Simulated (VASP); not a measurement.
# BC5 (P3m1) in VASP: a series of runs

The runs below take BC5 through single point, with PBE+D3(BJ).

Everything below comes from runs of VASP 6.6.1. Logs are shortened: lines on timing, memory, paths and dates and some standing lists are left out, and cuts for length are marked.

### Step 1. The cell of the first run

Symmetry: P3m1, No. 156, trigonal system. Conventional cell: a = 2.482 Å, b = 2.482 Å, c = 6.234 Å, α = 90.00°, β = 90.00°, γ = 120.00°. Within 2.1 Å of B (site symmetry 3m) lie 4 C at 1.57 to 1.58 Å. Within 2.0 Å of C (site symmetry 3m) lie 3 C at 1.52 Å and 1 B at 1.57 Å. C (site symmetry 3m) has 4 C at 1.52 Å within 2.0 Å. C (site symmetry 3m) has 4 C at 1.47 to 1.52 Å within 2.0 Å. Within 2.0 Å of C (site symmetry 3m) lie 4 C at 1.52 Å. Within 2.0 Å of C (site symmetry 3m) lie 1 C at 1.47 Å and 3 B at 1.58 Å.

### Step 2. Single point, PBE+D3(BJ)

Contents of INCAR:

```
SYSTEM = BC5
PREC     = Accurate       ! precision mode
ENCUT    = 600            ! plane-wave cutoff, eV
EDIFF    = 1E-6           ! SCF threshold, eV
ISMEAR   = -1             ! smearing method
SIGMA    = 0.1            ! smearing width, eV
LREAL    = .False.        ! projectors in reciprocal space
LASPH    = .True.         ! aspherical terms in the spheres
NELM     = 120            ! most SCF steps
ALGO     = Normal         ! electronic algorithm
ISIF     = 2              ! what is computed and relaxed
LWAVE    = .False.        ! write WAVECAR
LCHARG   = .True.         ! write CHGCAR
GGA      = PE             ! functional
IVDW     = 12             ! dispersion correction
LELF     = .True.         ! ELF
LVHAR    = .True.       
NBANDS   = 20             ! bands
GGA_COMPAT= .False.
```

Contents of KPOINTS:

```
regular mesh
0
Gamma
  9 9 4
  0 0 0
```

Contents of POSCAR:

```
BC5
1.0
    2.4820249662      0.0000002808      0.0000000000
   -1.2410127263      2.1494965331      0.0000000000
    0.0000000000      0.0000000000      6.2340773441
B C
1 5
Direct
    0.3333333333      0.6666666667      0.0075016232
    0.3333333333      0.6666666667      0.2593976770
    0.6666666667      0.3333333333      0.3382778058
    0.0000000000      0.0000000000      0.6641795221
    0.6666666667      0.3333333333      0.5815531426
    0.0000000000      0.0000000000      0.9000892293
```

Potentials or basis: VASP PAW PBE potentials, release 64 (B, C).

The run is started by

```
cat potpaw_PBE.64/B/POTCAR potpaw_PBE.64/C/POTCAR > POTCAR
mpirun -np 1 vasp_std > vasp.out
```

OUTCAR:

```text
SYSTEM = BC5
   PREC = Accurate
   ENCUT = 600
   EDIFF = 1E-6
   ISMEAR = -1
   LREAL = .False.
   LASPH = .True.
   NELM = 120
   ISIF = 2
   GGA = PE
   IVDW = 12
 IVDW          = 12

 ion  position               nearest neighbor table
   1  0.333  0.667  0.008-   2 1.57   6 1.58   6 1.58   6 1.58
   2  0.333  0.667  0.259-   3 1.52   3 1.52   3 1.52   1 1.57
   3  0.667  0.333  0.338-   2 1.52   2 1.52   2 1.52   5 1.52
   4  0.000  0.000  0.664-   6 1.47   5 1.52   5 1.52   5 1.52
   5  0.667  0.333  0.582-   3 1.52   4 1.52   4 1.52   4 1.52
   6  0.000  0.000  0.900-   4 1.47   1 1.58   1 1.58   1 1.58

  LATTYP: Found a hexagonal cell.
 ALAT       =     2.4820249662
 C/A-ratio  =     2.5116900229

  Lattice vectors:

 A1 = (   2.4820249662,   0.0000002808,   0.0000000000)
 A2 = (  -1.2410127263,   2.1494965331,   0.0000000000)
 A3 = (   0.0000000000,   0.0000000000,   6.2340773441)

Analysis of symmetry for initial positions (statically):
=====================================================================
 Subroutine PRICEL returns:
 Original cell was already a primitive cell.

 Routine SETGRP: Setting up the symmetry group for a
 hexagonal supercell.

 Subroutine GETGRP returns: Found  6 space group operations
 (whereof  6 operations were pure point group operations)
 out of a pool of 24 trial point group operations.

The static configuration has the point symmetry C_3v.

Analysis of symmetry for dynamics (positions and initial velocities):
=====================================================================
 Subroutine PRICEL returns:
 Original cell was already a primitive cell.

 Routine SETGRP: Setting up the symmetry group for a
 hexagonal supercell.

 Subroutine GETGRP returns: Found  6 space group operations
 (whereof  6 operations were pure point group operations)
 out of a pool of 24 trial point group operations.

The dynamic configuration has the point symmetry C_3v.

 Subroutine INISYM returns: Found  6 space group operations
 (whereof  6 operations are pure point group operations),
 and found     1 'primitive' translations

----------------------------------------------------------------------------------------

                                     Primitive cell

  volume of cell :      33.2595

  direct lattice vectors                    reciprocal lattice vectors
     2.482024966  0.000000281  0.000000000     0.402896807  0.232612641  0.000000000
    -1.241012726  2.149496533  0.000000000    -0.000000053  0.465225191  0.000000000
     0.000000000  0.000000000  6.234077344     0.000000000  0.000000000  0.160408661

  length of vectors
     2.482024966  2.482024966  6.234077344     0.465225191  0.465225191  0.160408661

  position of ions in fractional coordinates (direct lattice)
     0.333333333  0.666666667  0.007501623
     0.333333333  0.666666667  0.259397677
     0.666666667  0.333333333  0.338277806
     0.000000000  0.000000000  0.664179522
     0.666666667  0.333333333  0.581553143
     0.000000000  0.000000000  0.900089229

  ion indices of the primitive-cell ions
   primitive index   ion index
                 1           1
                 2           2
                 3           3
                 4           4
                 5           5
                 6           6

----------------------------------------------------------------------------------------

 KPOINTS: regular mesh

Automatic generation of k-mesh.
 Grid dimensions read from file:
 generate k-points for:    9    9    4

 Generating k-lattice:

  Cartesian coordinates                     Fractional coordinates (reciprocal lattice)
     0.044766312  0.025845849  0.000000000     0.111111111  0.000000000  0.000000000
    -0.000000006  0.051691688  0.000000000    -0.000000000  0.111111111  0.000000000
     0.000000000  0.000000000  0.040102165     0.000000000  0.000000000  0.250000000

  Length of vectors
     0.051691688  0.051691688  0.040102165

  Shift w.r.t. Gamma in fractional coordinates (k-lattice)
     0.000000000  0.000000000  0.000000000

 Subroutine IBZKPT returns following result:
 ===========================================

 Found     43 irreducible k-points:

 Following reciprocal coordinates:
            Coordinates               Weight
  0.000000  0.000000  0.000000      1.000000
  0.111111  0.000000  0.000000      6.000000
  0.222222 -0.000000  0.000000      6.000000
  0.333333  0.000000  0.000000      6.000000
  0.444444 -0.000000  0.000000      6.000000
  0.111111  0.111111  0.000000      6.000000
[... 16 lines left out ...]
  0.222222  0.111111  0.250000     12.000000
 -0.111111  0.333333  0.250000     12.000000
 [... further k-points ...]
   k-points           NKPTS =     43   k-points in BZ     NKDIM =     43   number of bands    NBANDS=     20
   number of dos      NEDOS =    301   number of ions     NIONS =      6
   total plane-waves  NPLWV =  20000
   dimension x,y,z NGX =    20 NGY =   20 NGZ =   50
   dimension x,y,z NGXF=    40 NGYF=   40 NGZF=  100
   ions per type =               1   5
   NGX,Y,Z   is equivalent  to a cutoff of  13.40, 13.40, 13.33 a.u.
   NGXF,Y,Z  is equivalent  to a cutoff of  26.79, 26.79, 26.67 a.u.
 SYSTEM =  BC5
   PREC   = accura    normal or accurate (medium, high low for compatibility)
   ISTART =      0    job   : 0-new  1-cont  2-samecut
   ICHARG =      2    charge: 1-file 2-atom 10-const
   ISPIN  =      1    spin polarized calculation?
   LNONCOLLINEAR =      F non collinear calculations
   LSORBIT =      F    spin-orbit coupling
   LASPH  =      T    aspherical Exc in radial PAW
   ENCUT  =  600.0 eV  44.10 Ry    6.64 a.u.   4.96  4.96 12.45*2*pi/ulx,y,z
   NELM   =    120;   NELMIN=  2; NELMDL= -5     # of ELM steps
   EDIFF  = 0.1E-05   stopping-criterion for ELM
   LREAL  =      F    real-space projection
   EDIFFG = 0.1E-04   stopping-criterion for IOM
   NSW    =      0    number of steps for IOM
   IBRION =     -1    ionic relax: 0-MD 1-quasi-New 2-CG
   NFREE  =      0    steps in history (QN), initial steepest desc. (CG)
   ISIF   =      2    stress and relaxation
   ISYM   =      2    0-nonsym 1-usesym 2-fastsym
   POTIM  = 0.5000    time-step for ionic-motion
   TEBEG  =    0.0;   TEEND  =   0.0 temperature during run
   PSTRESS=    0.0 pullay stress
   NELECT =      23.0000    total number of electrons
   NUPDOWN=      -1.0000    fix difference up-down
   EMIN   =  10.00;   EMAX   =-10.00  energy-range for DOS
   EFERMI =   0.00;   METHOD = LEGACY
   ISMEAR =    -1;   SIGMA  =   0.10  broadening in eV -4-tet -1-fermi 0-gaus
   EFERMI_NEDOS =   21; number of points for ismear=-14 and -15
   IALGO  =     38    algorithm
   IMIX   =      4    mixing-type and parameters
     AMIX     =   0.40;   BMIX     =  1.00
     AMIX_MAG =   1.60;   BMIX_MAG =  1.00
  volume/ion in A,a.u.               =       5.54        37.41
  Fermi-wavevector in a.u.,A,eV,Ry     =   1.447702  2.735759 28.515636  2.095840
  Thomas-Fermi vector in A             =   2.565626
   LORBIT       =      0    0 simple, 1 ext, 2 COOP (PROOUT), +10 PAW based schemes
   GGA     = PE    functional components
   LHFCALC =     F    Hartree Fock is set to
   AEXX    =    0.0000 exact exchange contribution
   IVDW    =    12    specifies the selected vdW correction
   LEPSILON=     F    determine dielectric tensor
   LRPA    =     F    only Hartree local field effects (RPA)
 non-spin polarized calculation
  energy-cutoff  :      600.00
  volume of cell :       33.26
 maximum number of plane-waves:      1137
   NGX =  9   NGY =  9   NGZ = 25

 number of electron      23.0000001 magnetization

 Free energy of the ion-electron system (eV)
  ---------------------------------------------------
  ext. energy  EPLUGINS =         0.00000000
  ---------------------------------------------------
  free energy    TOTEN  =       -51.02724671 eV

  energy without entropy =      -50.99237932  energy(sigma->0) =      -51.00981301

 E-fermi :   8.8087     XC(G=0): -13.2937

 val. band max:        8.7037120210   @ k =   0.1111   0.1111   0.0000
 cond. band min:       8.8392625185   @ k =   0.1111   0.1111   0.5000
 fundamental gap:      0.1355504975
 Fermi energy:         8.8087206540

 k-point     1 :       0.0000    0.0000    0.0000
  band No.  band energies     occupation
      1     -11.9364      2.00000
      2      -9.1635      2.00000
      3      -7.2145      2.00000
      4       0.1469      2.00000
      5       0.9932      2.00000
      6       7.1106      2.00000
[... 12 lines left out ...]
     19      20.5461      0.00000
     20      20.5463      0.00000

 k-point     2 :       0.1111    0.0000    0.0000
  band No.  band energies     occupation
      1     -11.6251      2.00000
      2      -8.8625      2.00000
      3      -6.9143      2.00000
      4       0.3709      2.00000
      5       1.2220      2.00000
      6       5.6158      2.00000
[... 12 lines left out ...]
     19      20.2845      0.00000
     20      21.5974      0.00000

 k-point     3 :       0.2222   -0.0000    0.0000
  band No.  band energies     occupation
      1     -10.6968      2.00000
      2      -7.9682      2.00000
      3      -6.0245      2.00000
      4       0.9068      2.00000
      5       1.8202      2.00000
      6       2.6560      2.00000
[... 12 lines left out ...]
     19      21.2775      0.00000
     20      22.7187      0.00000

 k-point     4 :       0.3333    0.0000    0.0000
  band No.  band energies     occupation
      1      -9.1771      2.00000
      2      -6.5250      2.00000
      3      -4.6076      2.00000
      4      -0.8947      2.00000
      5       0.9833      2.00000
      6       2.3027      2.00000
[... 429 lines left out ...]
 k-point    23 :       0.2222    0.1111    0.2500
  band No.  band energies     occupation
      1      -9.7020      2.00000
      2      -7.5261      2.00000
      3      -4.3776      2.00000
      4      -0.3861      2.00000
      5       1.1145      2.00000
      6       2.5444      2.00000
[... 12 lines left out ...]
     19      21.5784      0.00000
     20      22.4987      0.00000

 k-point    24 :      -0.1111    0.3333    0.2500
  band No.  band energies     occupation
      1      -9.7020      2.00000
      2      -7.5233      2.00000
      3      -4.4017      2.00000
      4      -0.2701      2.00000
      5       1.1801      2.00000
      6       2.4248      2.00000
[... 12 lines left out ...]
     19      21.4707      0.00000
     20      23.0845      0.00000

 [... further k-points ...]

------------------------ aborting loop because EDIFF is reached ----------------------------------------

 Edisp (eV)   -1.24067

 E8    (eV) :    -0.3671

  FORCE on cell =-STRESS in cart. coord.  units (eV):
  Direction    XX          YY          ZZ          XY          YZ          ZX
  --------------------------------------------------------------------------------------
  -------------------------------------------------------------------------------------
  Total       6.05157     6.05157     6.05884    -0.00000     0.00000    -0.00000
  in kB     291.51672   291.51672   291.86712    -0.00000     0.00000    -0.00000
  external pressure =      291.63 kB  Pullay stress =        0.00 kB

 VOLUME and BASIS-vectors are now :
 -----------------------------------------------------------------------------
  energy-cutoff  :      600.00
  volume of cell :       33.26
      direct lattice vectors                 reciprocal lattice vectors
     2.482024966  0.000000281  0.000000000     0.402896807  0.232612641  0.000000000
    -1.241012726  2.149496533  0.000000000    -0.000000053  0.465225191  0.000000000
     0.000000000  0.000000000  6.234077344     0.000000000  0.000000000  0.160408661

 POSITION                                       TOTAL-FORCE (eV/Angst)
 -----------------------------------------------------------------------------------
     -0.00000      1.43300      0.04677        -0.000000     -0.000000      0.007820
     -0.00000      1.43300      1.61711        -0.000000     -0.000000     -0.013977
      1.24101      0.71650      2.10885        -0.000000     -0.000000     -0.005197
      0.00000      0.00000      4.14055         0.000000      0.000000     -0.010972
      1.24101      0.71650      3.62545         0.000000     -0.000000      0.000233
      0.00000      0.00000      5.61123        -0.000000     -0.000000      0.022093
 -----------------------------------------------------------------------------------
    total drift:                                0.000000     -0.000000     -0.000105

  FREE ENERGIE OF THE ION-ELECTRON SYSTEM (eV)
  ---------------------------------------------------
  free  energy   TOTEN  =       -52.2679143236 eV

  energy  without entropy=      -52.2330469342  energy(sigma->0) =      -52.25048063
```

Run time: 23 s. Hardware: 1 thread of Intel Xeon (Emerald Rapids), shared host; peak memory 0.18 GiB.

What came out:

```
Free energy                : -52.2679 eV
Pressure                   : 29.2 GPa
Largest force              : 0.022 eV/Å
Band gap on the k mesh     : zero (an odd number of electrons rules out a gap without spin polarisation)
Dispersion energy per atom : -0.207 eV
```

Forces on the atoms (eV/Å):
```
B    0.000  0.000  0.008
C    0.000  0.000 -0.014
C    0.000  0.000 -0.005
C    0.000  0.000 -0.011
C    0.000  0.000  0.000
C    0.000  0.000  0.022
```

Levels at points of the mesh, in eV from the Fermi level:
```tsv
k point	band 8	band 9	band 10	band 11	band 12	band 13	band 14	band 15	band 16	band 17
(0.00, 0.00, 0.00)	-0.37	-0.37	1.02	2.77	2.77	7.21	7.21	7.28	9.36	9.36
(0.00, 0.00, 0.50)	-1.76	-0.15	-0.15	2.39	2.39	8.13	8.13	8.82	8.82	8.95
```

Caveat: three body term missing; the cell stands under pressure; an odd number of electrons without spin polarisation forces a metal; a magnetic or distorted state may lie lower.

### Step 3. Single point, PBE+D3(BJ)

This run uses another cell than the first one, of 6.01 Å³/atom.

Contents of INCAR:

```
PREC     = Accurate       # precision mode
ENCUT    = 600            # plane-wave cutoff, eV
EDIFF    = 1E-6           # SCF threshold, eV
ISMEAR   = -1             # smearing method
SIGMA    = 0.1            # smearing width, eV
LREAL    = False          # projectors in reciprocal space
LASPH    = True           # aspherical terms in the spheres
NELM     = 120            # most SCF steps
ALGO     = Normal         # electronic algorithm
ISIF     = 2              # what is computed and relaxed
LWAVE    = False          # write WAVECAR
LCHARG   = False          # write CHGCAR
GGA      = PE             # functional
IVDW     = 12             # dispersion correction
NBANDS   = 20             # bands
GGA_COMPAT= False
```

Contents of KPOINTS:

```
regular mesh
0
Gamma
  9 9 4
```

Contents of POSCAR:

```
BC5
1.0
    2.5515510000      0.0000000000      0.0000000000
   -1.2757760000      2.2097080000      0.0000000000
    0.0000000000      0.0000000000      6.3996570000
B C
1 5
Direct
    0.3333333333      0.6666666667      0.0075860000
    0.3333333333      0.6666666667      0.2595110000
    0.6666666667      0.3333333333      0.3390330000
    0.0000000000      0.0000000000      0.6645630000
    0.6666666667      0.3333333333      0.5813640000
    0.0000000000      0.0000000000      0.8989420000
```

Potentials or basis: VASP PAW PBE potentials, release 64 (B, C).

The run is started by

```
cat potpaw_PBE.64/B/POTCAR potpaw_PBE.64/C/POTCAR > POTCAR
mpirun -np 1 vasp_std > vasp.out
```

Run time: 32 s. Hardware: 1 thread of Intel Xeon 8481C, shared host; peak memory 0.19 GiB.

Results (log left out):

* Free energy: -52.4681 eV
* Pressure: -5.4 GPa
* Largest force: 0.123 eV/Å
* Band gap on the k mesh: zero (an odd number of electrons rules out a gap without spin polarisation)
* Dispersion energy per atom: -0.191 eV

Forces in eV/Å, atoms in the order of the input:
```
B    0.000  0.000 -0.123
C    0.000  0.000  0.040
C    0.000  0.000 -0.012
C    0.000  0.000 -0.058
C    0.000  0.000  0.035
C    0.000  0.000  0.118
```

Levels at points of the mesh, in eV from the Fermi level:
| k point | band 10 | band 11 | band 12 | band 13 | band 14 | band 15 |
| --- | --- | --- | --- | --- | --- | --- |
| (0.00, 0.00, 0.00) | 0.85 | 2.60 | 2.60 | 6.82 | 6.82 | 7.02 |
| (0.00, 0.00, 0.50) | -0.14 | 2.24 | 2.24 | 7.68 | 7.68 | 8.24 |

Caveat: three body term missing; the cell stands under tension; an odd number of electrons without spin polarisation forces a metal; a magnetic or distorted state may lie lower.

The gap in the log of VASP goes by the Fermi energy; the results here count the filled bands.